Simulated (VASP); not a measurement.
# Si2W (I4/mmm) in VASP: single point with r2SCAN

Aim: the single point of Si2W with r2SCAN.

All numbers are computed with VASP 6.6.1; they aren't measurements. Logs are shortened: lines on timing, memory, paths and dates and some standing lists are left out, and cuts for length are marked.

**1. The cell of the first run**

It takes space group I4/mmm (No. 139, tetragonal). Conventional cell: a = 3.211 Å, b = 3.211 Å, c = 7.805 Å, α = 90.00°, β = 90.00°, γ = 90.00°. Si (site symmetry 4mm) has 9 Si at 2.58 to 3.21 Å and 5 W at 2.61 Å within 3.4 Å. Within 3.4 Å of W (site symmetry 4/mmm) lie 10 Si at 2.61 Å and 4 W at 3.21 Å.

**2. Single point, r2SCAN**

Input file POSCAR:

```
Si2W
1.0
   -1.6056624682      1.6056624682      3.9023343364
    1.6056624682     -1.6056624682      3.9023343364
    1.6056624682      1.6056624682     -3.9023343364
Si W
2 1
Direct
    0.3348247158      0.3348247158      0.0000000000
    0.6651752842      0.6651752842      0.0000000000
    0.0000000000      0.0000000000      0.0000000000
```

Input file INCAR.step1:

```
SYSTEM = Si2W
  PREC = Accurate
  ENCUT = 550
  ISMEAR = -1
  SIGMA = 0.05
  LREAL = .False.
  LASPH = .True.
  NELM = 120
  NBANDS = 18
  GGA = PE
  ALGO = Normal
  EDIFF = 1E-5
  LWAVE = .True.
  LCHARG = .False.
  GGA_COMPAT = .False.
```

Input file INCAR.step2:

```
SYSTEM = Si2W
  PREC = Accurate
  ENCUT = 550
  EDIFF = 1E-6
  ISMEAR = -1
  SIGMA = 0.05
  LREAL = .False.
  LASPH = .True.
  NELM = 120
  ALGO = Normal
  ISIF = 2
  LWAVE = .False.
  LCHARG = .True.
  METAGGA = R2SCAN
  LMIXTAU = .True.
  LELF = .True.
  LVHAR = .True.
  NBANDS = 18
  ISTART = 1
  GGA_COMPAT = .False.
```

Input file KPOINTS:

```
regular mesh
0
Gamma
  16 16 16
  0 0 0
```

Potentials or basis: VASP PAW PBE potentials, release 64 (Si, W_sv).

Started as:

```sh
$ cat potpaw_PBE.64/Si/POTCAR potpaw_PBE.64/W_sv/POTCAR > POTCAR
$ cp INCAR.step1 INCAR
$ mpirun -np 1 vasp_std > vasp.out
$ cp INCAR.step2 INCAR
$ mpirun -np 1 vasp_std > vasp.out
```

OUTCAR:

```text
SYSTEM = Si2W
   PREC = Accurate
   ENCUT = 550
   EDIFF = 1E-6
   ISMEAR = -1
   LREAL = .False.
   LASPH = .True.
   NELM = 120
   ISIF = 2
   METAGGA = R2SCAN
   ISTART = 1

 ion  position               nearest neighbor table
   1  0.335  0.335  0.000-   2 2.58   3 2.61   3 2.61   3 2.61   3 2.61   3 2.61   2 2.63   2 2.63
                             2 2.63   2 2.63
   2  0.665  0.665  0.000-   1 2.58   3 2.61   3 2.61   3 2.61   3 2.61   3 2.61   1 2.63   1 2.63
                             1 2.63   1 2.63
   3  0.000  0.000  0.000-   1 2.61   1 2.61   1 2.61   1 2.61   2 2.61   2 2.61   2 2.61   2 2.61
                             2 2.61   1 2.61

  LATTYP: Found a body centered tetragonal cell.
 ALAT       =     3.2113249364
 C/A-ratio  =     2.4303578203

  Lattice vectors:

 A1 = (  -1.6056624682,   1.6056624682,   3.9023343364)
 A2 = (   1.6056624682,  -1.6056624682,   3.9023343364)
 A3 = (   1.6056624682,   1.6056624682,  -3.9023343364)

Analysis of symmetry for initial positions (statically):
=====================================================================
 Subroutine PRICEL returns:
 Original cell was already a primitive cell.

 Routine SETGRP: Setting up the symmetry group for a
 body centered tetragonal supercell.

 Subroutine GETGRP returns: Found 16 space group operations
 (whereof 16 operations were pure point group operations)
 out of a pool of 16 trial point group operations.

The static configuration has the point symmetry D_4h.

Analysis of symmetry for dynamics (positions and initial velocities):
=====================================================================
 Subroutine PRICEL returns:
 Original cell was already a primitive cell.

 Routine SETGRP: Setting up the symmetry group for a
 body centered tetragonal supercell.

 Subroutine GETGRP returns: Found 16 space group operations
 (whereof 16 operations were pure point group operations)
 out of a pool of 16 trial point group operations.

The dynamic configuration has the point symmetry D_4h.

 Subroutine INISYM returns: Found 16 space group operations
 (whereof 16 operations are pure point group operations),
 and found     1 'primitive' translations

----------------------------------------------------------------------------------------

                                     Primitive cell

  volume of cell :      40.2432

  direct lattice vectors                    reciprocal lattice vectors
    -1.605662468  1.605662468  3.902334336     0.000000000  0.311397949  0.128128437
     1.605662468 -1.605662468  3.902334336     0.311397949  0.000000000  0.128128437
     1.605662468  1.605662468 -3.902334336     0.311397949  0.311397949  0.000000000

  length of vectors
     4.514921616  4.514921616  4.514921616     0.336727752  0.336727752  0.440383203

  position of ions in fractional coordinates (direct lattice)
     0.334824716  0.334824716  0.000000000
     0.665175284  0.665175284  0.000000000
     0.000000000  0.000000000  0.000000000

  ion indices of the primitive-cell ions
   primitive index   ion index
                 1           1
                 2           2
                 3           3

----------------------------------------------------------------------------------------

 KPOINTS: regular mesh

Automatic generation of k-mesh.
 Grid dimensions read from file:
 generate k-points for:   16   16   16

 Generating k-lattice:

  Cartesian coordinates                     Fractional coordinates (reciprocal lattice)
     0.000000000  0.019462372  0.008008027     0.062500000  0.000000000  0.000000000
     0.019462372  0.000000000  0.008008027     0.000000000  0.062500000  0.000000000
     0.019462372  0.019462372  0.000000000     0.000000000  0.000000000  0.062500000

  Length of vectors
     0.021045485  0.021045485  0.027523950

  Shift w.r.t. Gamma in fractional coordinates (k-lattice)
     0.000000000  0.000000000  0.000000000

 Subroutine IBZKPT returns following result:
 ===========================================

 Found    349 irreducible k-points:

 Following reciprocal coordinates:
            Coordinates               Weight
  0.000000  0.000000  0.000000      1.000000
  0.062500  0.000000  0.000000      8.000000
  0.125000  0.000000  0.000000      8.000000
  0.187500 -0.000000  0.000000      8.000000
  0.250000  0.000000  0.000000      8.000000
  0.312500  0.000000  0.000000      8.000000
[... 16 lines left out ...]
 -0.125000  0.062500  0.000000     16.000000
 -0.062500  0.062500  0.000000      4.000000
 [... further k-points ...]
   k-points           NKPTS =    349   k-points in BZ     NKDIM =    349   number of bands    NBANDS=     18
   number of dos      NEDOS =    301   number of ions     NIONS =      3
   total plane-waves  NPLWV =  46656
   dimension x,y,z NGX =    36 NGY =   36 NGZ =   36
   dimension x,y,z NGXF=    72 NGYF=   72 NGZF=   72
   ions per type =               2   1
   NGX,Y,Z   is equivalent  to a cutoff of  13.26, 13.26, 13.26 a.u.
   NGXF,Y,Z  is equivalent  to a cutoff of  26.51, 26.51, 26.51 a.u.
 SYSTEM =  Si2W
   PREC   = accura    normal or accurate (medium, high low for compatibility)
   ISTART =      1    job   : 0-new  1-cont  2-samecut
   ICHARG =      0    charge: 1-file 2-atom 10-const
   ISPIN  =      1    spin polarized calculation?
   LNONCOLLINEAR =      F non collinear calculations
   LSORBIT =      F    spin-orbit coupling
   LASPH  =      T    aspherical Exc in radial PAW
   ENCUT  =  550.0 eV  40.42 Ry    6.36 a.u.   8.63  8.63  8.63*2*pi/ulx,y,z
   NELM   =    120;   NELMIN=  2; NELMDL=  0     # of ELM steps
   EDIFF  = 0.1E-05   stopping-criterion for ELM
   LREAL  =      F    real-space projection
   EDIFFG = 0.1E-04   stopping-criterion for IOM
   NSW    =      0    number of steps for IOM
   IBRION =     -1    ionic relax: 0-MD 1-quasi-New 2-CG
   NFREE  =      0    steps in history (QN), initial steepest desc. (CG)
   ISIF   =      2    stress and relaxation
   ISYM   =      2    0-nonsym 1-usesym 2-fastsym
   POTIM  = 0.5000    time-step for ionic-motion
   TEBEG  =    0.0;   TEEND  =   0.0 temperature during run
   PSTRESS=    0.0 pullay stress
   NELECT =      22.0000    total number of electrons
   NUPDOWN=      -1.0000    fix difference up-down
   EMIN   =  10.00;   EMAX   =-10.00  energy-range for DOS
   EFERMI =   0.00;   METHOD = LEGACY
   ISMEAR =    -1;   SIGMA  =   0.05  broadening in eV -4-tet -1-fermi 0-gaus
   EFERMI_NEDOS =   21; number of points for ismear=-14 and -15
   IALGO  =     38    algorithm
   IMIX   =      4    mixing-type and parameters
     AMIX     =   0.40;   BMIX     =  1.00
     AMIX_MAG =   1.60;   BMIX_MAG =  1.00
  volume/ion in A,a.u.               =      13.41        90.52
  Fermi-wavevector in a.u.,A,eV,Ry     =   1.338602  2.529591 24.379664  1.791855
  Thomas-Fermi vector in A             =   2.467059
   LORBIT       =      0    0 simple, 1 ext, 2 COOP (PROOUT), +10 PAW based schemes
   METAGGA = R2SCAN    functional components
   LHFCALC =     F    Hartree Fock is set to
   AEXX    =    0.0000 exact exchange contribution
   IVDW    =     0    specifies the selected vdW correction
   LEPSILON=     F    determine dielectric tensor
   LRPA    =     F    only Hartree local field effects (RPA)
 non-spin polarized calculation
  energy-cutoff  :      550.00
  volume of cell :       40.24
 maximum number of plane-waves:      1203
   NGX = 17   NGY = 17   NGZ = 17

 number of electron      21.9999999 magnetization

 Free energy of the ion-electron system (eV)
  ---------------------------------------------------
  ext. energy  EPLUGINS =         0.00000000
  ---------------------------------------------------
  free energy    TOTEN  =       -69.81621509 eV

  energy without entropy =      -69.81436198  energy(sigma->0) =      -69.81528854

 E-fermi :  11.9787     XC(G=0): -13.5284

 val. band max:       11.9726902913   @ k =  -0.1875  -0.1875   0.1250
 cond. band min:      11.9887311285   @ k =   0.5000   0.5000   0.3125
 fundamental gap:      0.0160408371
 Fermi energy:        11.9786673693

 k-point     1 :       0.0000    0.0000    0.0000
  band No.  band energies     occupation
      1     -63.7517      2.00000
      2     -27.3849      2.00000
      3     -27.3550      2.00000
      4     -27.3550      2.00000
      5      -2.9036      2.00000
      6       4.7242      2.00000
[... 10 lines left out ...]
     17      18.0101      0.00000
     18      18.0101      0.00000

 k-point     2 :       0.0625    0.0000    0.0000
  band No.  band energies     occupation
      1     -63.7513      2.00000
      2     -27.3842      2.00000
      3     -27.3642      2.00000
      4     -27.3541      2.00000
      5      -2.8243      2.00000
      6       4.7323      2.00000
[... 10 lines left out ...]
     17      18.0153      0.00000
     18      18.3126      0.00000

 k-point     3 :       0.1250    0.0000    0.0000
  band No.  band energies     occupation
      1     -63.7504      2.00000
      2     -27.3906      2.00000
      3     -27.3822      2.00000
      4     -27.3517      2.00000
      5      -2.5886      2.00000
      6       4.7411      2.00000
[... 10 lines left out ...]
     17      18.1068      0.00000
     18      19.0357      0.00000

 k-point     4 :       0.1875   -0.0000    0.0000
  band No.  band energies     occupation
      1     -63.7489      2.00000
      2     -27.4298      2.00000
      3     -27.3793      2.00000
      4     -27.3480      2.00000
      5      -2.2032      2.00000
      6       4.6917      2.00000
[... 375 lines left out ...]
      4     -27.3570      2.00000
      5      -2.1963      2.00000
      6       4.9994      2.00000
[... 10 lines left out ...]
     17      18.3348      0.00000
     18      20.1121      0.00000

 k-point    23 :      -0.1250    0.0625    0.0000
  band No.  band energies     occupation
      1     -63.7500      2.00000
      2     -27.3896      2.00000
      3     -27.3808      2.00000
      4     -27.3608      2.00000
      5      -2.5579      2.00000
      6       4.9582      2.00000
[... 10 lines left out ...]
     17      18.1883      0.00000
     18      19.0876      0.00000

 k-point    24 :      -0.0625    0.0625    0.0000
  band No.  band energies     occupation
      1     -63.7510      2.00000
      2     -27.3831      2.00000
      3     -27.3639      2.00000
      4     -27.3627      2.00000
      5      -2.7691      2.00000
      6       4.8449      2.00000
[... 10 lines left out ...]
     17      18.1339      0.00000
     18      18.4135      0.00000

 [... further k-points ...]

------------------------ aborting loop because EDIFF is reached ----------------------------------------

  FORCE on cell =-STRESS in cart. coord.  units (eV):
  Direction    XX          YY          ZZ          XY          YZ          ZX
  --------------------------------------------------------------------------------------
  -------------------------------------------------------------------------------------
  Total        0.0894654      0.0894654      0.0177178      0.0000000      0.0000000     -0.0000000
  in kB        3.5618274      3.5618274      0.7053852      0.0000000      0.0000000     -0.0000000
  external PRESSURE =       2.6096800 kB  Pullay stress =       0.0000000 kB

 VOLUME and BASIS-vectors are now :
 -----------------------------------------------------------------------------
  energy-cutoff  :      550.00
  volume of cell :       40.24
      direct lattice vectors                 reciprocal lattice vectors
    -1.605662468  1.605662468  3.902334336     0.000000000  0.311397949  0.128128437
     1.605662468 -1.605662468  3.902334336     0.311397949  0.000000000  0.128128437
     1.605662468  1.605662468 -3.902334336     0.311397949  0.311397949  0.000000000

 POSITION                                       TOTAL-FORCE (eV/Angst)
 -----------------------------------------------------------------------------------
      0.00000      0.00000      2.61320         0.000000      0.000000     -0.007490
      0.00000      0.00000      5.19147         0.000000      0.000000      0.007490
      0.00000      0.00000      0.00000        -0.000000     -0.000000     -0.000000
 -----------------------------------------------------------------------------------
    total drift:                               -0.000000      0.000000      0.000000

  FREE ENERGIE OF THE ION-ELECTRON SYSTEM (eV)
  ---------------------------------------------------
  free  energy   TOTEN  =       -69.8162150876 eV

  energy  without entropy=      -69.8143619829  energy(sigma->0) =      -69.81528854
```

Wall time 20 min (1 thread of Oxide Virtual Turin-like, shared host); peak memory 0.38 GiB.

What came out:

```
Free energy            : -69.8162 eV
Pressure               : 0.3 GPa
Largest force          : 0.007 eV/Å
Band gap on the k mesh : zero (bands 11 and 12 overlap by 1.29 eV)
```

Forces in eV/Å, atoms in the order of the input:
```
Si   0.000  0.000 -0.007
Si   0.000  0.000  0.007
W    0.000  0.000  0.000
```

Caveat: the PAW data sets were made with another functional, which shifts forces and pressure a little; spin-orbit coupling is left out, which moves the levels of the heavy elements.
